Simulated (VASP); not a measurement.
# Mo3W (Pm-3n) in VASP: single point with PBE

Aim: the single point of Mo3W with PBE.

All numbers are computed with VASP 6.6.1; they aren't measurements. Logs are shortened: lines on timing, memory, paths and dates and some standing lists are left out, and cuts for length are marked.

## Step 1: The cell of the first run

Symmetry: Pm-3n, No. 223, cubic system. The conventional cell has a = 5.052 Å, b = 5.052 Å, c = 5.052 Å, α = 90.00°, β = 90.00°, γ = 90.00°. Mo (site symmetry -4m2) has 10 Mo at 2.53 to 3.09 Å and 4 W at 2.82 Å within 3.3 Å. Within 3.7 Å of W (site symmetry m-3) lie 12 Mo at 2.82 Å.

## Step 2: Single point, PBE

Input file INCAR:

```
  PREC = Accurate
  ENCUT = 500
  EDIFF = 1E-6
  ISMEAR = 0
  SIGMA = 0.2
  LREAL = F
  LASPH = T
  NELM = 120
  ALGO = Normal
  ISIF = 2
  LWAVE = F
  LCHARG = F
  GGA = PE
  NBANDS = 66
  GGA_COMPAT = F
```

Input file KPOINTS:

```
Automatic mesh
0
Gamma
  3 3 3
```

Input file POSCAR:

```
Mo3W
1.0
    5.0518828380      0.0000000000      0.0000000000
    0.0000000000      5.0518828380      0.0000000000
    0.0000000000      0.0000000000      5.0518828380
Mo W
6 2
Direct
    0.0000000000      0.5000000000      0.7500000000
    0.0000000000      0.5000000000      0.2500000000
    0.5000000000      0.2500000000      0.0000000000
    0.5000000000      0.7500000000      0.0000000000
    0.2500000000      0.0000000000      0.5000000000
    0.7500000000      0.0000000000      0.5000000000
    0.5000000000      0.5000000000      0.5000000000
    0.0000000000      0.0000000000      0.0000000000
```

Potentials or basis: VASP PAW PBE potentials, release 64 (Mo_sv, W_sv).

On the command line:

```bash
> cat potpaw_PBE.64/Mo_sv/POTCAR potpaw_PBE.64/W_sv/POTCAR > POTCAR
> mpirun -np 1 vasp_std > vasp.out
```

OUTCAR:

```text
PREC = Accurate
   ENCUT = 500
   EDIFF = 1E-6
   ISMEAR = 0
   LREAL = F
   LASPH = T
   NELM = 120
   ISIF = 2
   GGA = PE

 ion  position               nearest neighbor table
   1  0.000  0.500  0.750-   2 2.53   2 2.53   8 2.82   7 2.82   8 2.82   7 2.82   4 3.09   5 3.09
                             5 3.09   6 3.09   6 3.09   3 3.09   4 3.09   3 3.09
   2  0.000  0.500  0.250-   1 2.53   1 2.53   8 2.82   7 2.82   8 2.82   7 2.82   4 3.09   5 3.09
                             5 3.09   6 3.09   6 3.09   3 3.09   4 3.09   3 3.09
   3  0.500  0.250  0.000-   4 2.53   4 2.53   8 2.82   7 2.82   7 2.82   8 2.82   1 3.09   5 3.09
                             6 3.09   5 3.09   6 3.09   1 3.09   2 3.09   2 3.09
   4  0.500  0.750  0.000-   3 2.53   3 2.53   8 2.82   7 2.82   7 2.82   8 2.82   1 3.09   5 3.09
                             6 3.09   5 3.09   6 3.09   1 3.09   2 3.09   2 3.09
   5  0.250  0.000  0.500-   6 2.53   6 2.53   8 2.82   8 2.82   7 2.82   7 2.82   3 3.09   3 3.09
                             4 3.09   4 3.09   1 3.09   2 3.09   1 3.09   2 3.09
   6  0.750  0.000  0.500-   5 2.53   5 2.53   8 2.82   8 2.82   7 2.82   7 2.82   3 3.09   3 3.09
                             4 3.09   4 3.09   1 3.09   2 3.09   1 3.09   2 3.09
   7  0.500  0.500  0.500-   1 2.82   2 2.82   3 2.82   4 2.82   5 2.82   6 2.82   3 2.82   4 2.82
                             5 2.82   6 2.82   1 2.82   2 2.82
   8  0.000  0.000  0.000-   1 2.82   2 2.82   3 2.82   4 2.82   5 2.82   6 2.82   5 2.82   6 2.82
                             1 2.82   2 2.82   3 2.82   4 2.82

  LATTYP: Found a simple cubic cell.
 ALAT       =     5.0518828380

  Lattice vectors:

 A1 = (   5.0518828380,   0.0000000000,   0.0000000000)
 A2 = (   0.0000000000,   5.0518828380,   0.0000000000)
 A3 = (   0.0000000000,   0.0000000000,   5.0518828380)

Analysis of symmetry for initial positions (statically):
=====================================================================
 Subroutine PRICEL returns:
 Original cell was already a primitive cell.

 Routine SETGRP: Setting up the symmetry group for a
 simple cubic supercell.

 Subroutine GETGRP returns: Found 48 space group operations
 (whereof 24 operations were pure point group operations)
 out of a pool of 48 trial point group operations.

The static configuration has the point symmetry T_h .
 The point group associated with its full space group is O_h .

Analysis of symmetry for dynamics (positions and initial velocities):
=====================================================================
 Subroutine PRICEL returns:
 Original cell was already a primitive cell.

 Routine SETGRP: Setting up the symmetry group for a
 simple cubic supercell.

 Subroutine GETGRP returns: Found 48 space group operations
[... 106 lines left out ...]
   NELECT =     112.0000    total number of electrons
   NUPDOWN=      -1.0000    fix difference up-down
   EMIN   =  10.00;   EMAX   =-10.00  energy-range for DOS
   EFERMI =   0.00;   METHOD = LEGACY
   ISMEAR =     0;   SIGMA  =   0.20  broadening in eV -4-tet -1-fermi 0-gaus
   EFERMI_NEDOS =   21; number of points for ismear=-14 and -15
   IALGO  =     38    algorithm
   IMIX   =      4    mixing-type and parameters
     AMIX     =   0.40;   BMIX     =  1.00
     AMIX_MAG =   1.60;   BMIX_MAG =  1.00
  volume/ion in A,a.u.               =      16.12       108.76
  Fermi-wavevector in a.u.,A,eV,Ry     =   1.562047  2.951842 33.198112  2.439992
  Thomas-Fermi vector in A             =   2.665023
   LORBIT       =      0    0 simple, 1 ext, 2 COOP (PROOUT), +10 PAW based schemes
   GGA     = PE    functional components
   LHFCALC =     F    Hartree Fock is set to
   AEXX    =    0.0000 exact exchange contribution
   IVDW    =     0    specifies the selected vdW correction
   LEPSILON=     F    determine dielectric tensor
   LRPA    =     F    only Hartree local field effects (RPA)
 non-spin polarized calculation
 Gauss-broadening in eV      SIGMA  =   0.20
  energy-cutoff  :      500.00
  volume of cell :      128.93
 maximum number of plane-waves:      3289
 NGX is ok and might be reduce to    40

 number of electron     112.0000024 magnetization

 Free energy of the ion-electron system (eV)
  ---------------------------------------------------
  ext. energy  EPLUGINS =         0.00000000
  ---------------------------------------------------
  free energy    TOTEN  =       -90.99162462 eV

  energy without entropy =      -90.83240821  energy(sigma->0) =      -90.91201642

 E-fermi :  11.5272     XC(G=0): -13.2850

 val. band max:       11.3814812706   @ k =   0.3333   0.3333   0.3333
 cond. band min:      11.5587851731   @ k =   0.3333   0.3333   0.0000
 fundamental gap:      0.1773039025
 Fermi energy:        11.5272330921

 k-point     1 :       0.0000    0.0000    0.0000
  band No.  band energies     occupation
      1     -62.0475      2.00000
      2     -62.0470      2.00000
      3     -49.3689      2.00000
      4     -49.2947      2.00000
      5     -49.2947      2.00000
      6     -49.0596      2.00000
[... 265 lines left out ...]
     65      13.6484      0.00000
     66      13.9549      0.00000

------------------------ aborting loop because EDIFF is reached ----------------------------------------

  FORCE on cell =-STRESS in cart. coord.  units (eV):
  Direction    XX          YY          ZZ          XY          YZ          ZX
  --------------------------------------------------------------------------------------
  -------------------------------------------------------------------------------------
  Total        0.1178108      0.1178108      0.1178108      0.0000000     -0.0000000     -0.0000000
  in kB        1.4639828      1.4639828      1.4639828      0.0000000     -0.0000000     -0.0000000
  external PRESSURE =       1.4639828 kB  Pullay stress =       0.0000000 kB

 VOLUME and BASIS-vectors are now :
 -----------------------------------------------------------------------------
  energy-cutoff  :      500.00
  volume of cell :      128.93
      direct lattice vectors                 reciprocal lattice vectors
     5.051882838  0.000000000  0.000000000     0.197946000  0.000000000  0.000000000
     0.000000000  5.051882838  0.000000000     0.000000000  0.197946000  0.000000000
     0.000000000  0.000000000  5.051882838     0.000000000  0.000000000  0.197946000

 POSITION                                       TOTAL-FORCE (eV/Angst)
 -----------------------------------------------------------------------------------
      0.00000      2.52594      3.78891         0.000000      0.000000      0.000000
      0.00000      2.52594      1.26297         0.000000      0.000000      0.000000
      2.52594      1.26297      0.00000        -0.000000      0.000000     -0.000000
      2.52594      3.78891      0.00000        -0.000000      0.000000      0.000000
      1.26297      0.00000      2.52594         0.000000     -0.000000      0.000000
      3.78891      0.00000      2.52594        -0.000000     -0.000000     -0.000000
      2.52594      2.52594      2.52594         0.000000      0.000000      0.000000
      0.00000      0.00000      0.00000         0.000000      0.000000      0.000000
 -----------------------------------------------------------------------------------
    total drift:                                0.000000     -0.000000      0.000000

  FREE ENERGIE OF THE ION-ELECTRON SYSTEM (eV)
  ---------------------------------------------------
  free  energy   TOTEN  =       -90.9916246163 eV

  energy  without entropy=      -90.8324082150  energy(sigma->0) =      -90.91201642
```

It took 58 s on 1 thread of Intel Xeon 8481C, shared host; peak memory 0.24 GiB.

Results:

```yaml
Free_energy: -90.9916 eV
Pressure: 0.1 GPa
Band_gap_on_the_k_mesh: zero (bands 56 and 57 overlap by 0.29 eV)
```

Caveat: the k points lie up to 0.41 Å⁻¹ apart; spin-orbit coupling is left out, which moves the levels of the heavy elements.

The gap in the log of VASP goes by the Fermi energy; the results here count the filled bands.